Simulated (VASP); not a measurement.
A run of VASP 6.6.1:

INCAR

```
PREC = Accurate
ENCUT = 500
EDIFF = 1E-7
ISMEAR = 0
SIGMA = 0.2
LREAL = False
LASPH = True
NELM = 120
ALGO = Normal
ISIF = 3
LWAVE = False
LCHARG = False
GGA = PE
IBRION = 2
NSW = 36
EDIFFG = -0.08
GGA_COMPAT = False
NELMIN = 4
```

File KPOINTS:

```
Automatic mesh
0
Gamma
  3 3 3
```

POSCAR

```
Mo3W
1.0
    5.3124440800      0.0000000000      0.0000000000
    0.0000000000      5.3124440800      0.0000000000
    0.0000000000      0.0000000000      5.3124440800
Mo W
6 2
Direct
    0.2500000000      0.0000000000      0.5000000000
    0.5000000000      0.7500000000      0.0000000000
    0.7500000000      0.0000000000      0.5000000000
    0.5000000000      0.2500000000      0.0000000000
    0.0000000000      0.5000000000      0.7500000000
    0.0000000000      0.5000000000      0.2500000000
    0.0000000000      0.0000000000      0.0000000000
    0.5000000000      0.5000000000      0.5000000000
```

Potentials or basis: VASP PAW PBE potentials, release 64 (Mo_sv, W_sv).

Command:

```console
$ cat potpaw_PBE.64/Mo_sv/POTCAR potpaw_PBE.64/W_sv/POTCAR > POTCAR
$ mpirun -np 1 vasp_std > vasp.out
```

Hardware: 1 thread of AMD EPYC 9R45 96-Core Processor (Zen 5), with other jobs on the host.

Q: Estimate the wall time of this run.

A: Wall time 120 s on 1 thread of AMD EPYC 9R45 96-Core Processor (Zen 5), with other jobs on the host, peak memory 0.23 GiB. Counts: scf iterations 60, k points 4, ion steps 5.
